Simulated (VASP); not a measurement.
# MgSe (P6_3mc) in VASP: further runs

MgSe is run at these levels: PBEsol; tasks: single point.

Program: VASP 6.6.1. These are calculated values, not measurements. Logs are shortened: lines on timing, memory, paths and dates and some standing lists are left out, and cuts for length are marked.

## Step 1: The cell of the first run

It takes space group P6_3mc (No. 186, hexagonal). The conventional cell has a = 4.219 Å, b = 4.219 Å, c = 6.751 Å, α = 90.00°, β = 90.00°, γ = 120.00°. Within 3.4 Å of Mg (site symmetry 3m) lie 4 Se at 2.57 Å. Within 3.4 Å of Se (site symmetry 3m) lie 4 Mg at 2.57 Å.

## Step 2: Single point, PBEsol (z stretched by -0.5 %, x and y held)

INCAR

```
ALGO = Normal
EDIFF = 1E-6
ENCUT = 600
GGA = PS
GGA_COMPAT = False
ISIF = 2
ISMEAR = 0
LASPH = True
LCHARG = False
LREAL = False
LWAVE = False
NBANDS = 16
NELM = 120
PREC = Accurate
SIGMA = 0.01
```

KPOINTS

```
k-points
0
Gamma
  6 6 4
```

POSCAR

```
MgSe
1.0
    4.2194985560      0.0000000000      0.0000000000
   -2.1097492780      3.6541929407      0.0000000000
    0.0000000000      0.0000000000      6.7507792617
Mg Se
2 2
Direct
    0.6666666667      0.3333333333      0.4970625935
    0.3333333333      0.6666666667      0.9970625935
    0.6666666667      0.3333333333      0.8779374065
    0.3333333333      0.6666666667      0.3779374065
```

Potentials or basis: VASP PAW PBE potentials, release 64 (Mg, Se).

Started as:

```console
> cat potpaw_PBE.64/Mg/POTCAR potpaw_PBE.64/Se/POTCAR > POTCAR
> mpirun -np 1 vasp_std > vasp.out
```

OUTCAR:

```text
EDIFF = 1E-6
   ENCUT = 600
   GGA = PS
   ISIF = 2
   ISMEAR = 0
   LASPH = True
   LREAL = False
   NELM = 120
   PREC = Accurate

 ion  position               nearest neighbor table
   1  0.667  0.333  0.497-   4 2.57   4 2.57   4 2.57   3 2.57
   2  0.333  0.667  0.997-   3 2.57   3 2.57   3 2.57   4 2.57
   3  0.667  0.333  0.878-   2 2.57   2 2.57   2 2.57   1 2.57
   4  0.333  0.667  0.378-   1 2.57   1 2.57   1 2.57   2 2.57

  LATTYP: Found a hexagonal cell.
 ALAT       =     4.2194985560
 C/A-ratio  =     1.5999008347

  Lattice vectors:

 A1 = (   4.2194985560,   0.0000000000,   0.0000000000)
 A2 = (  -2.1097492780,   3.6541929407,   0.0000000000)
 A3 = (   0.0000000000,   0.0000000000,   6.7507792617)

Analysis of symmetry for initial positions (statically):
=====================================================================
 Subroutine PRICEL returns:
 Original cell was already a primitive cell.

 Routine SETGRP: Setting up the symmetry group for a
 hexagonal supercell.

 Subroutine GETGRP returns: Found 12 space group operations
 (whereof  6 operations were pure point group operations)
 out of a pool of 24 trial point group operations.

The static configuration has the point symmetry C_3v.
 The point group associated with its full space group is C_6v.

Analysis of symmetry for dynamics (positions and initial velocities):
=====================================================================
 Subroutine PRICEL returns:
 Original cell was already a primitive cell.

 Routine SETGRP: Setting up the symmetry group for a
 hexagonal supercell.

 Subroutine GETGRP returns: Found 12 space group operations
 (whereof  6 operations were pure point group operations)
 out of a pool of 24 trial point group operations.

The dynamic configuration has the point symmetry C_3v.
 The point group associated with its full space group is C_6v.

 Subroutine INISYM returns: Found 12 space group operations
 (whereof  6 operations are pure point group operations),
 and found     1 'primitive' translations

----------------------------------------------------------------------------------------

                                     Primitive cell

  volume of cell :     104.0893

  direct lattice vectors                    reciprocal lattice vectors
     4.219498556  0.000000000  0.000000000     0.236994986  0.136829119  0.000000000
    -2.109749278  3.654192941  0.000000000     0.000000000  0.273658238  0.000000000
     0.000000000  0.000000000  6.750779262     0.000000000  0.000000000  0.148131047

  length of vectors
     4.219498556  4.219498556  6.750779262     0.273658238  0.273658238  0.148131047

  position of ions in fractional coordinates (direct lattice)
     0.666666667  0.333333333  0.497062593
     0.333333333  0.666666667  0.997062593
     0.666666667  0.333333333  0.877937407
     0.333333333  0.666666667  0.377937407

  ion indices of the primitive-cell ions
   primitive index   ion index
                 1           1
                 2           2
                 3           3
                 4           4

----------------------------------------------------------------------------------------

 KPOINTS: k-points

Automatic generation of k-mesh.
 Grid dimensions read from file:
 generate k-points for:    6    6    4

 Generating k-lattice:

  Cartesian coordinates                     Fractional coordinates (reciprocal lattice)
     0.039499164  0.022804853  0.000000000     0.166666667 -0.000000000  0.000000000
     0.000000000  0.045609706  0.000000000     0.000000000  0.166666667  0.000000000
     0.000000000  0.000000000  0.037032762     0.000000000  0.000000000  0.250000000

  Length of vectors
     0.045609706  0.045609706  0.037032762

  Shift w.r.t. Gamma in fractional coordinates (k-lattice)
     0.000000000  0.000000000  0.000000000

 Subroutine IBZKPT returns following result:
 ===========================================

 Found     21 irreducible k-points:

 Following reciprocal coordinates:
            Coordinates               Weight
  0.000000  0.000000  0.000000      1.000000
  0.166667  0.000000  0.000000      6.000000
  0.333333 -0.000000  0.000000      6.000000
  0.500000 -0.000000  0.000000      3.000000
  0.166667  0.166667  0.000000      6.000000
  0.333333  0.166667  0.000000     12.000000
[... 13 lines left out ...]
  0.333333  0.166667  0.500000     12.000000
  0.333333  0.333333  0.500000      2.000000
   k-points           NKPTS =     21   k-points in BZ     NKDIM =     21   number of bands    NBANDS=     16
   number of dos      NEDOS =    301   number of ions     NIONS =      4
   total plane-waves  NPLWV =  69984
   dimension x,y,z NGX =    36 NGY =   36 NGZ =   54
   dimension x,y,z NGXF=    72 NGYF=   72 NGZF=  108
   ions per type =               2   2
   NGX,Y,Z   is equivalent  to a cutoff of  14.18, 14.18, 13.30 a.u.
   NGXF,Y,Z  is equivalent  to a cutoff of  28.37, 28.37, 26.60 a.u.
 SYSTEM =  unknown system
   PREC   = accura    normal or accurate (medium, high low for compatibility)
   ISTART =      0    job   : 0-new  1-cont  2-samecut
   ICHARG =      2    charge: 1-file 2-atom 10-const
   ISPIN  =      1    spin polarized calculation?
   LNONCOLLINEAR =      F non collinear calculations
   LSORBIT =      F    spin-orbit coupling
   LASPH  =      T    aspherical Exc in radial PAW
   ENCUT  =  600.0 eV  44.10 Ry    6.64 a.u.   8.43  8.43 13.48*2*pi/ulx,y,z
   NELM   =    120;   NELMIN=  2; NELMDL= -5     # of ELM steps
   EDIFF  = 0.1E-05   stopping-criterion for ELM
   LREAL  =      F    real-space projection
   EDIFFG = 0.1E-04   stopping-criterion for IOM
   NSW    =      0    number of steps for IOM
   IBRION =     -1    ionic relax: 0-MD 1-quasi-New 2-CG
   NFREE  =      0    steps in history (QN), initial steepest desc. (CG)
   ISIF   =      2    stress and relaxation
   ISYM   =      2    0-nonsym 1-usesym 2-fastsym
   POTIM  = 0.5000    time-step for ionic-motion
   TEBEG  =    0.0;   TEEND  =   0.0 temperature during run
   PSTRESS=    0.0 pullay stress
   NELECT =      16.0000    total number of electrons
   NUPDOWN=      -1.0000    fix difference up-down
   EMIN   =  10.00;   EMAX   =-10.00  energy-range for DOS
   EFERMI =   0.00;   METHOD = LEGACY
   ISMEAR =     0;   SIGMA  =   0.01  broadening in eV -4-tet -1-fermi 0-gaus
   EFERMI_NEDOS =   21; number of points for ismear=-14 and -15
   IALGO  =     38    algorithm
   IMIX   =      4    mixing-type and parameters
     AMIX     =   0.40;   BMIX     =  1.00
     AMIX_MAG =   1.60;   BMIX_MAG =  1.00
  volume/ion in A,a.u.               =      26.02       175.61
  Fermi-wavevector in a.u.,A,eV,Ry     =   0.876959  1.657213 10.463663  0.769058
  Thomas-Fermi vector in A             =   1.996842
   LORBIT       =      0    0 simple, 1 ext, 2 COOP (PROOUT), +10 PAW based schemes
   GGA     = PS    functional components
   LHFCALC =     F    Hartree Fock is set to
   AEXX    =    0.0000 exact exchange contribution
   IVDW    =     0    specifies the selected vdW correction
   LEPSILON=     F    determine dielectric tensor
   LRPA    =     F    only Hartree local field effects (RPA)
 non-spin polarized calculation
 Gauss-broadening in eV      SIGMA  =   0.01
  energy-cutoff  :      600.00
  volume of cell :      104.09
 maximum number of plane-waves:      3513
 NGX is ok and might be reduce to    36
   NGX = 17   NGY = 17   NGZ = 27

 number of electron      15.9999998 magnetization

 Free energy of the ion-electron system (eV)
  ---------------------------------------------------
  ext. energy  EPLUGINS =         0.00000000
  ---------------------------------------------------
  free energy    TOTEN  =       -16.03370081 eV

  energy without entropy =      -16.03370081  energy(sigma->0) =      -16.03370081

 E-fermi :   0.8304     XC(G=0):  -8.3830

 val. band max:        0.7460598356   @ k =   0.0000   0.0000   0.0000
 cond. band min:       3.2705853473   @ k =   0.0000   0.0000   0.0000
 fundamental gap:      2.5245255117
 Fermi energy:         0.8303767568

 k-point     1 :       0.0000    0.0000    0.0000
  band No.  band energies     occupation
      1     -11.0242      2.00000
      2     -10.4121      2.00000
      3      -2.6109      2.00000
      4       0.1584      2.00000
      5       0.1584      2.00000
      6       0.6225      2.00000
[... 8 lines left out ...]
     15       8.4676      0.00000
     16       9.3720      0.00000

 k-point     2 :       0.1667    0.0000    0.0000
  band No.  band energies     occupation
      1     -10.9104      2.00000
      2     -10.3578      2.00000
      3      -2.4062      2.00000
      4      -0.6796      2.00000
      5      -0.2950      2.00000
      6      -0.0658      2.00000
[... 8 lines left out ...]
     15       8.5418      0.00000
     16       8.8067      0.00000

 k-point     3 :       0.3333   -0.0000    0.0000
  band No.  band energies     occupation
      1     -10.6425      2.00000
      2     -10.2673      2.00000
      3      -2.0322      2.00000
      4      -1.7060      2.00000
      5      -1.3762      2.00000
      6      -0.4165      2.00000
[... 8 lines left out ...]
     15       8.7689      0.00000
     16      10.0919      0.00000

 k-point     4 :       0.5000   -0.0000    0.0000
  band No.  band energies     occupation
      1     -10.4610      2.00000
      2     -10.2568      2.00000
      3      -2.4065      2.00000
      4      -1.8628      2.00000
      5      -1.2604      2.00000
      6      -0.5643      2.00000
[... 8 lines left out ...]
     15       9.0952      0.00000
     16      10.6330      0.00000
[... 267 lines left out ...]
 k-point    19 :       0.1667    0.1667    0.5000
  band No.  band energies     occupation
      1     -10.5101      2.00000
      2     -10.5101      2.00000
      3      -1.8777      2.00000
      4      -1.8777      2.00000
      5      -0.3457      2.00000
      6      -0.3457      2.00000
[... 8 lines left out ...]
     15       8.9239      0.00000
     16       8.9239      0.00000

 k-point    20 :       0.3333    0.1667    0.5000
  band No.  band energies     occupation
      1     -10.3585      2.00000
      2     -10.3585      2.00000
      3      -2.3164      2.00000
      4      -2.3164      2.00000
      5      -0.7734      2.00000
      6      -0.7734      2.00000
[... 8 lines left out ...]
     15       9.4249      0.00000
     16       9.4249      0.00000

 k-point    21 :       0.3333    0.3333    0.5000
  band No.  band energies     occupation
      1     -10.3065      2.00000
      2     -10.3065      2.00000
      3      -2.2194      2.00000
      4      -2.2194      2.00000
      5      -1.3288      2.00000
      6      -1.3288      2.00000
[... 8 lines left out ...]
     15       9.3810      0.00000
     16       9.3810      0.00000

------------------------ aborting loop because EDIFF is reached ----------------------------------------

  FORCE on cell =-STRESS in cart. coord.  units (eV):
  Direction    XX          YY          ZZ          XY          YZ          ZX
  --------------------------------------------------------------------------------------
  -------------------------------------------------------------------------------------
  Total        0.1312628      0.1312628      0.2196221      0.0000000      0.0000000      0.0000000
  in kB        2.0204410      2.0204410      3.3804965      0.0000000      0.0000000      0.0000000
  external PRESSURE =       2.4737929 kB  Pullay stress =       0.0000000 kB

 VOLUME and BASIS-vectors are now :
 -----------------------------------------------------------------------------
  energy-cutoff  :      600.00
  volume of cell :      104.09
      direct lattice vectors                 reciprocal lattice vectors
     4.219498556  0.000000000  0.000000000     0.236994986  0.136829119  0.000000000
    -2.109749278  3.654192941  0.000000000     0.000000000  0.273658238  0.000000000
     0.000000000  0.000000000  6.750779262     0.000000000  0.000000000  0.148131047

 POSITION                                       TOTAL-FORCE (eV/Angst)
 -----------------------------------------------------------------------------------
      2.10975      1.21806      3.35556         0.000000      0.000000      0.000012
     -0.00000      2.43613      6.73095        -0.000000      0.000000      0.000012
      2.10975      1.21806      5.92676        -0.000000      0.000000     -0.000012
     -0.00000      2.43613      2.55137         0.000000      0.000000     -0.000012
 -----------------------------------------------------------------------------------
    total drift:                               -0.000000     -0.000000     -0.000340

  FREE ENERGIE OF THE ION-ELECTRON SYSTEM (eV)
  ---------------------------------------------------
  free  energy   TOTEN  =       -16.0337008112 eV

  energy  without entropy=      -16.0337008112  energy(sigma->0) =      -16.03370081
```

It took 19 s on 1 thread of Intel Xeon 6975P-C (Granite Rapids), shared host; peak memory 0.25 GiB.

What came out:

```yaml
Free_energy: -16.0337 eV
Pressure: 0.2 GPa
Band_gap_on_the_k_mesh: 2.52 eV
```

Stress tensor (GPa, compression positive):
```
0.20 0.00 0.00
0.00 0.20 0.00
0.00 0.00 0.34
```

Levels at points of the mesh, in eV from the valence-band top:
```
           k point  band 5  band 6  band 7  band 8  band 9  band 10  band 11  band 12
(0.00, 0.00, 0.00)   -0.59   -0.12   -0.12    0.00    2.52     3.77     6.67     6.67
(0.50, 0.00, 0.00)   -2.01   -1.31   -1.02   -0.49    3.99     4.55     5.07     6.75
(0.00, 0.00, 0.50)   -0.37   -0.37   -0.37   -0.37    4.05     4.05     6.85     6.85
(0.50, 0.00, 0.50)   -0.94   -0.94   -0.88   -0.88    3.91     3.91     5.49     5.49
```

Caveat: the cell differs from its parent crystal (z stretched by -0.5 %, x and y held); the PAW data sets were made with another functional, which shifts forces and pressure a little.

## Step 3: Single point, PBEsol

This run uses another cell than the first one, of 26.55 Å³/atom.

INCAR

```
SYSTEM = MgSe
PREC     = Accurate       ! precision mode
ENCUT    = 600            ! plane-wave cutoff, eV
EDIFF    = 1E-6           ! SCF threshold, eV
ISMEAR   = 0              ! smearing method
SIGMA    = 0.01           ! smearing width, eV
LREAL    = .FALSE.        ! projectors in reciprocal space
LASPH    = .TRUE.         ! aspherical terms in the spheres
NELM     = 120            ! most SCF steps
ALGO     = Normal         ! electronic algorithm
ISIF     = 2              ! what is computed and relaxed
LWAVE    = .FALSE.        ! write WAVECAR
LCHARG   = .FALSE.        ! write CHGCAR
GGA      = PS             ! functional
NBANDS   = 16             ! bands
GGA_COMPAT= .FALSE.
```

KPOINTS

```
Automatic mesh
0
G
  6 6 4
  0 0 0
```

POSCAR

```
MgSe
1.0
    4.2405960488      0.0000000000      0.0000000000
   -2.1202980244      3.6724639054      0.0000000000
    0.0000000000      0.0000000000      6.8186262895
Mg Se
2 2
Direct
    0.6666666667      0.3333333333      0.4976557326
    0.3333333333      0.6666666667      0.9976557326
    0.6666666667      0.3333333333      0.8773442674
    0.3333333333      0.6666666667      0.3773442674
```

Potentials or basis: VASP PAW PBE potentials, release 64 (Mg, Se).

Started as:

```console
> cat potpaw_PBE.64/Mg/POTCAR potpaw_PBE.64/Se/POTCAR > POTCAR
> mpirun -np 1 vasp_std > vasp.out
```

Run time: 19 s. Hardware: 1 thread of Intel Xeon 6975P-C (Granite Rapids), shared host; peak memory 0.25 GiB.

It converged, with:

```yaml
Free_energy: -16.0308 eV
Pressure: -0.7 GPa
Band_gap_on_the_k_mesh: 2.46 eV
```

Levels at points of the mesh, in eV from the valence-band top:
```tsv
k point	band 6	band 7	band 8	band 9	band 10	band 11
(0.00, 0.00, 0.00)	-0.09	-0.09	0.00	2.46	3.76	6.67
(0.50, 0.00, 0.00)	-1.24	-0.97	-0.46	4.03	4.53	5.03
(0.00, 0.00, 0.50)	-0.32	-0.32	-0.32	4.00	4.00	6.83
(0.50, 0.00, 0.50)	-0.89	-0.85	-0.85	3.91	3.91	5.47
```

Caveat: the PAW data sets were made with another functional, which shifts forces and pressure a little.

(Continued in part 2 of 2.)
